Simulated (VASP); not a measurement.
# TiCo (Pm-3m) in VASP: single point with PBE

Aim: the single point of TiCo with PBE.

Everything below comes from runs of VASP 6.6.1. Logs are shortened: lines on timing, memory, paths and dates and some standing lists are left out, and cuts for length are marked.

## Step 1: The cell of the first run

It takes space group Pm-3m (No. 221, cubic). Conventional cell: a = 2.973 Å, b = 2.973 Å, c = 2.973 Å, α = 90.00°, β = 90.00°, γ = 90.00°. Within 3.4 Å of Ti (site symmetry m-3m) lie 8 Co at 2.58 Å and 6 Ti at 2.97 Å. Within 3.4 Å of Co (site symmetry m-3m) lie 8 Ti at 2.58 Å and 6 Co at 2.97 Å.

## Step 2: Single point, PBE, collinear spin, ferromagnetic start

INCAR reads:

```
SYSTEM = TiCo
PREC = Accurate
ENCUT = 600
EDIFF = 1E-6
ISMEAR = 0
SIGMA = 0.1
LREAL = .False.
LASPH = .True.
NELM = 200
ALGO = Normal
ISIF = 2
LWAVE = .False.
LCHARG = .False.
ISPIN = 2
MAGMOM = 0 3
LORBIT = 11
LMAXMIX = 4
GGA = PE
NBANDS = 22
GGA_COMPAT = .False.
```

KPOINTS reads:

```
regular mesh
0
Gamma
  6 6 6
  0 0 0
```

POSCAR reads:

```
TiCo
1.0
    2.9734410178      0.0000000000      0.0000000000
    0.0000000000      2.9734410178      0.0000000000
    0.0000000000      0.0000000000      2.9734410178
Ti Co
1 1
Direct
    0.5000000000      0.5000000000      0.5000000000
    0.0000000000      0.0000000000      0.0000000000
```

Potentials or basis: VASP PAW PBE potentials, release 64 (Ti_sv, Co).

Run with:

```sh
cat potpaw_PBE.64/Ti_sv/POTCAR potpaw_PBE.64/Co/POTCAR > POTCAR
mpirun -np 1 vasp_std > vasp.out
```

OUTCAR:

```text
SYSTEM = TiCo
   PREC = Accurate
   ENCUT = 600
   EDIFF = 1E-6
   ISMEAR = 0
   LREAL = .False.
   LASPH = .True.
   NELM = 200
   ISIF = 2
   ISPIN = 2
   LORBIT = 11
   GGA = PE

 ion  position               nearest neighbor table
   1  0.500  0.500  0.500-   2 2.58   2 2.58   2 2.58   2 2.58   2 2.58   2 2.58   2 2.58   2 2.58

   2  0.000  0.000  0.000-   1 2.58   1 2.58   1 2.58   1 2.58   1 2.58   1 2.58   1 2.58   1 2.58

  LATTYP: Found a simple cubic cell.
 ALAT       =     2.9734410178

  Lattice vectors:

 A1 = (   2.9734410178,   0.0000000000,   0.0000000000)
 A2 = (   0.0000000000,   2.9734410178,   0.0000000000)
 A3 = (   0.0000000000,   0.0000000000,   2.9734410178)

Analysis of symmetry for initial positions (statically):
=====================================================================
 Subroutine PRICEL returns:
 Original cell was already a primitive cell.

 Routine SETGRP: Setting up the symmetry group for a
 simple cubic supercell.

 Subroutine GETGRP returns: Found 48 space group operations
 (whereof 48 operations were pure point group operations)
 out of a pool of 48 trial point group operations.

The static configuration has the point symmetry O_h .

Analysis of symmetry for dynamics (positions and initial velocities):
=====================================================================
 Subroutine PRICEL returns:
 Original cell was already a primitive cell.

 Routine SETGRP: Setting up the symmetry group for a
 simple cubic supercell.

 Subroutine GETGRP returns: Found 48 space group operations
 (whereof 48 operations were pure point group operations)
 out of a pool of 48 trial point group operations.

The dynamic configuration has the point symmetry O_h .

Analysis of structural, dynamic, and magnetic symmetry:
=====================================================================
 Subroutine PRICEL returns:
 Original cell was already a primitive cell.

 Routine SETGRP: Setting up the symmetry group for a
 simple cubic supercell.

 Subroutine GETGRP returns: Found 48 space group operations
 (whereof 48 operations were pure point group operations)
 out of a pool of 48 trial point group operations.

The overall configuration has the point symmetry O_h .

 Subroutine INISYM returns: Found 48 space group operations
 (whereof 48 operations are pure point group operations),
 and found     1 'primitive' translations

----------------------------------------------------------------------------------------

                                     Primitive cell

  volume of cell :      26.2892

  direct lattice vectors                    reciprocal lattice vectors
     2.973441018  0.000000000  0.000000000     0.336310690  0.000000000  0.000000000
     0.000000000  2.973441018  0.000000000     0.000000000  0.336310690  0.000000000
     0.000000000  0.000000000  2.973441018     0.000000000  0.000000000  0.336310690

  length of vectors
     2.973441018  2.973441018  2.973441018     0.336310690  0.336310690  0.336310690

  position of ions in fractional coordinates (direct lattice)
     0.500000000  0.500000000  0.500000000
     0.000000000  0.000000000  0.000000000

  ion indices of the primitive-cell ions
   primitive index   ion index
                 1           1
                 2           2

----------------------------------------------------------------------------------------

 KPOINTS: regular mesh

Automatic generation of k-mesh.
 Grid dimensions read from file:
 generate k-points for:    6    6    6

 Generating k-lattice:

  Cartesian coordinates                     Fractional coordinates (reciprocal lattice)
     0.056051782  0.000000000  0.000000000     0.166666667  0.000000000  0.000000000
     0.000000000  0.056051782  0.000000000     0.000000000  0.166666667  0.000000000
     0.000000000  0.000000000  0.056051782     0.000000000  0.000000000  0.166666667

  Length of vectors
     0.056051782  0.056051782  0.056051782

  Shift w.r.t. Gamma in fractional coordinates (k-lattice)
     0.000000000  0.000000000  0.000000000

 Subroutine IBZKPT returns following result:
 ===========================================

 Found     20 irreducible k-points:

 Following reciprocal coordinates:
            Coordinates               Weight
  0.000000  0.000000  0.000000      1.000000
  0.166667  0.000000  0.000000      6.000000
  0.333333  0.000000  0.000000      6.000000
  0.500000  0.000000  0.000000      3.000000
  0.166667  0.166667  0.000000     12.000000
  0.333333  0.166667  0.000000     24.000000
[... 12 lines left out ...]
  0.500000  0.500000  0.333333      6.000000
  0.500000  0.500000  0.500000      1.000000
   k-points           NKPTS =     20   k-points in BZ     NKDIM =     20   number of bands    NBANDS=     22
   number of dos      NEDOS =    301   number of ions     NIONS =      2
   total plane-waves  NPLWV =  13824
   dimension x,y,z NGX =    24 NGY =   24 NGZ =   24
   dimension x,y,z NGXF=    48 NGYF=   48 NGZF=   48
   ions per type =               1   1
   NGX,Y,Z   is equivalent  to a cutoff of  13.42, 13.42, 13.42 a.u.
   NGXF,Y,Z  is equivalent  to a cutoff of  26.84, 26.84, 26.84 a.u.
 SYSTEM =  TiCo
   PREC   = accura    normal or accurate (medium, high low for compatibility)
   ISTART =      0    job   : 0-new  1-cont  2-samecut
   ICHARG =      2    charge: 1-file 2-atom 10-const
   ISPIN  =      2    spin polarized calculation?
   LNONCOLLINEAR =      F non collinear calculations
   LSORBIT =      F    spin-orbit coupling
   LASPH  =      T    aspherical Exc in radial PAW
   ENCUT  =  600.0 eV  44.10 Ry    6.64 a.u.   5.94  5.94  5.94*2*pi/ulx,y,z
   NELM   =    200;   NELMIN=  2; NELMDL= -5     # of ELM steps
   EDIFF  = 0.1E-05   stopping-criterion for ELM
   LREAL  =      F    real-space projection
   EDIFFG = 0.1E-04   stopping-criterion for IOM
   NSW    =      0    number of steps for IOM
   IBRION =     -1    ionic relax: 0-MD 1-quasi-New 2-CG
   NFREE  =      0    steps in history (QN), initial steepest desc. (CG)
   ISIF   =      2    stress and relaxation
   ISYM   =      2    0-nonsym 1-usesym 2-fastsym
   POTIM  = 0.5000    time-step for ionic-motion
   TEBEG  =    0.0;   TEEND  =   0.0 temperature during run
   PSTRESS=    0.0 pullay stress
   NELECT =      21.0000    total number of electrons
   NUPDOWN=      -1.0000    fix difference up-down
   EMIN   =  10.00;   EMAX   =-10.00  energy-range for DOS
   EFERMI =   0.00;   METHOD = LEGACY
   ISMEAR =     0;   SIGMA  =   0.10  broadening in eV -4-tet -1-fermi 0-gaus
   EFERMI_NEDOS =   21; number of points for ismear=-14 and -15
   IALGO  =     38    algorithm
   IMIX   =      4    mixing-type and parameters
     AMIX     =   0.40;   BMIX     =  1.00
     AMIX_MAG =   1.60;   BMIX_MAG =  1.00
  volume/ion in A,a.u.               =      13.14        88.70
  Fermi-wavevector in a.u.,A,eV,Ry     =   1.518991  2.870477 31.393190  2.307334
  Thomas-Fermi vector in A             =   2.628037
   LORBIT       =     11    0 simple, 1 ext, 2 COOP (PROOUT), +10 PAW based schemes
   GGA     = PE    functional components
   LHFCALC =     F    Hartree Fock is set to
   AEXX    =    0.0000 exact exchange contribution
   IVDW    =     0    specifies the selected vdW correction
   LEPSILON=     F    determine dielectric tensor
   LRPA    =     F    only Hartree local field effects (RPA)
 spin polarized calculation
 Gauss-broadening in eV      SIGMA  =   0.10
  energy-cutoff  :      600.00
  volume of cell :       26.29
 maximum number of plane-waves:       912
 NGX is ok and might be reduce to    24

 number of electron      20.9999985 magnetization       0.3578799

 Free energy of the ion-electron system (eV)
  ---------------------------------------------------
  ext. energy  EPLUGINS =         0.00000000
  ---------------------------------------------------
  free energy    TOTEN  =       -15.67249481 eV

  energy without entropy =      -15.66137371  energy(sigma->0) =      -15.66693426

 E-fermi :  10.0850     XC(G=0): -12.6431

 val. band max:       10.0767572325   @ k =   0.5000   0.3333   0.1667
 cond. band min:      10.1629775365   @ k =   0.5000   0.1667   0.0000
 fundamental gap:      0.0862203040
 Fermi energy:        10.0850364457

 spin component 1

 k-point     1 :       0.0000    0.0000    0.0000
  band No.  band energies     occupation
      1     -47.0904      1.00000
      2     -23.1765      1.00000
      3     -23.1765      1.00000
      4     -23.1765      1.00000
      5       2.3774      1.00000
      6       6.0885      1.00000
[... 14 lines left out ...]
     21      29.7521      0.00000
     22      31.1301      0.00000

 k-point     2 :       0.1667    0.0000    0.0000
  band No.  band energies     occupation
      1     -47.0821      1.00000
      2     -23.2554      1.00000
      3     -23.1708      1.00000
      4     -23.1708      1.00000
      5       2.9242      1.00000
      6       6.3186      1.00000
[... 14 lines left out ...]
     21      30.0461      0.00000
     22      31.1790      0.00000

 k-point     3 :       0.3333    0.0000    0.0000
  band No.  band energies     occupation
      1     -47.0654      1.00000
      2     -23.4108      1.00000
      3     -23.1594      1.00000
      4     -23.1594      1.00000
      5       4.3902      1.00000
      6       6.6760      1.00000
[... 14 lines left out ...]
     21      29.0092      0.00000
     22      29.5484      0.00000
[... 376 lines left out ...]
 k-point    19 :       0.5000    0.5000    0.3333
  band No.  band energies     occupation
      1     -47.0040      1.00000
      2     -23.4162      1.00000
      3     -23.4162      1.00000
      4     -23.3388      1.00000
      5       7.0871      1.00000
      6       7.1773      1.00000
[... 14 lines left out ...]
     21      22.1407      0.00000
     22      25.6262      0.00000

 k-point    20 :       0.5000    0.5000    0.5000
  band No.  band energies     occupation
      1     -46.9963      1.00000
      2     -23.4089      1.00000
      3     -23.4089      1.00000
      4     -23.4089      1.00000
      5       7.4666      1.00000
      6       7.4666      1.00000
[... 14 lines left out ...]
     21      19.9453      0.00000
     22      23.9878      0.00000
 Fermi energy:        10.0850364457

 spin component 2

 k-point     1 :       0.0000    0.0000    0.0000
  band No.  band energies     occupation
      1     -47.1597      1.00000
      2     -23.2465      1.00000
      3     -23.2465      1.00000
      4     -23.2465      1.00000
      5       2.3392      1.00000
      6       6.3885      1.00000
[... 14 lines left out ...]
     21      29.7874      0.00000
     22      31.0302      0.00000

 k-point     2 :       0.1667    0.0000    0.0000
  band No.  band energies     occupation
      1     -47.1514      1.00000
      2     -23.3260      1.00000
      3     -23.2408      1.00000
      4     -23.2408      1.00000
      5       2.8867      1.00000
      6       6.6210      1.00000
[... 14 lines left out ...]
     21      29.9328      0.00000
     22      31.0991      0.00000

 k-point     3 :       0.3333    0.0000    0.0000
  band No.  band energies     occupation
      1     -47.1346      1.00000
      2     -23.4822      1.00000
      3     -23.2293      1.00000
      4     -23.2293      1.00000
      5       4.3609      1.00000
      6       6.9087      1.00000
[... 14 lines left out ...]
     21      28.8811      0.00000
     22      29.5358      0.00000
[... 376 lines left out ...]
 k-point    19 :       0.5000    0.5000    0.3333
  band No.  band energies     occupation
      1     -47.0728      1.00000
      2     -23.4880      1.00000
      3     -23.4880      1.00000
      4     -23.4102      1.00000
      5       7.1850      1.00000
      6       7.3872      1.00000
[... 14 lines left out ...]
     21      22.1107      0.00000
     22      25.5324      0.00000

 k-point    20 :       0.5000    0.5000    0.5000
  band No.  band energies     occupation
      1     -47.0651      1.00000
      2     -23.4808      1.00000
      3     -23.4808      1.00000
      4     -23.4808      1.00000
      5       7.7117      1.00000
      6       7.7117      1.00000
[... 14 lines left out ...]
     21      19.9484      0.00000
     22      23.8955      0.00000

------------------------ aborting loop because EDIFF is reached ----------------------------------------

  FORCE on cell =-STRESS in cart. coord.  units (eV):
  Direction    XX          YY          ZZ          XY          YZ          ZX
  --------------------------------------------------------------------------------------
  -------------------------------------------------------------------------------------
  Total       -0.0330589     -0.0330589     -0.0330589     -0.0000000      0.0000000      0.0000000
  in kB       -2.0147463     -2.0147463     -2.0147463     -0.0000000      0.0000000      0.0000000
  external PRESSURE =      -2.0147463 kB  Pullay stress =       0.0000000 kB

 VOLUME and BASIS-vectors are now :
 -----------------------------------------------------------------------------
  energy-cutoff  :      600.00
  volume of cell :       26.29
      direct lattice vectors                 reciprocal lattice vectors
     2.973441018  0.000000000  0.000000000     0.336310690  0.000000000  0.000000000
     0.000000000  2.973441018  0.000000000     0.000000000  0.336310690  0.000000000
     0.000000000  0.000000000  2.973441018     0.000000000  0.000000000  0.336310690

 POSITION                                       TOTAL-FORCE (eV/Angst)
 -----------------------------------------------------------------------------------
      1.48672      1.48672      1.48672         0.000000      0.000000      0.000000
      0.00000      0.00000      0.00000         0.000000      0.000000      0.000000
 -----------------------------------------------------------------------------------
    total drift:                                0.000000      0.000000     -0.000000

  FREE ENERGIE OF THE ION-ELECTRON SYSTEM (eV)
  ---------------------------------------------------
  free  energy   TOTEN  =       -15.6724948139 eV

  energy  without entropy=      -15.6613737126  energy(sigma->0) =      -15.66693426

 total charge

# of ion       s       p       d       tot
------------------------------------------
    1        2.249   6.186   1.859  10.295
    2        0.525   0.459   7.339   8.323
--------------------------------------------------
tot          2.774   6.644   9.198  18.617

 magnetization (x)

# of ion       s       p       d       tot
------------------------------------------
    1       -0.004  -0.009  -0.072  -0.085
    2        0.017  -0.010   0.481   0.488
--------------------------------------------------
tot          0.014  -0.019   0.408   0.403
```

It took 25 s on 1 thread of Intel Xeon 8481C, shared host; peak memory 0.16 GiB.

What came out:

```yaml
Free_energy: -15.6725 eV
Pressure: -0.2 GPa
Net_moment: 0.36 μB per cell
Site_moments: Ti -0.09; Co +0.49 μB
Valence_electrons_inside_the_program's_atomic_spheres: Ti 10.29; Co 8.32
```

Levels at points of the mesh, in eV from the Fermi level:
Spin up:
```tsv
k point	band 9	band 10	band 11	band 12	band 13	band 14
(0.00, 0.00, 0.00)	-1.67	-1.67	0.63	0.63	2.72	2.72
(0.50, 0.00, 0.00)	-1.77	-1.28	-0.75	-0.23	0.65	0.65
(0.50, 0.50, 0.00)	-1.04	-0.46	0.67	0.67	1.18	2.53
(0.50, 0.50, 0.50)	-2.12	-2.12	-1.01	-1.01	3.20	3.20
```
Spin down:
```
           k point  band 6  band 7  band 8  band 9  band 10  band 11  band 12  band 13  band 14  band 15
(0.00, 0.00, 0.00)   -3.70   -3.70   -1.39   -1.39    -1.39     0.88     0.88     2.72     2.72     2.72
(0.50, 0.00, 0.00)   -3.85   -2.11   -1.45   -1.45    -0.94    -0.89     0.38     0.60     0.60     2.18
(0.50, 0.50, 0.00)   -3.77   -2.37   -2.37   -0.27     0.08     0.62     0.62     1.21     2.60     2.60
(0.50, 0.50, 0.50)   -2.37   -2.37   -2.16   -2.16    -2.16    -0.24    -0.24     3.09     3.09     7.28
```
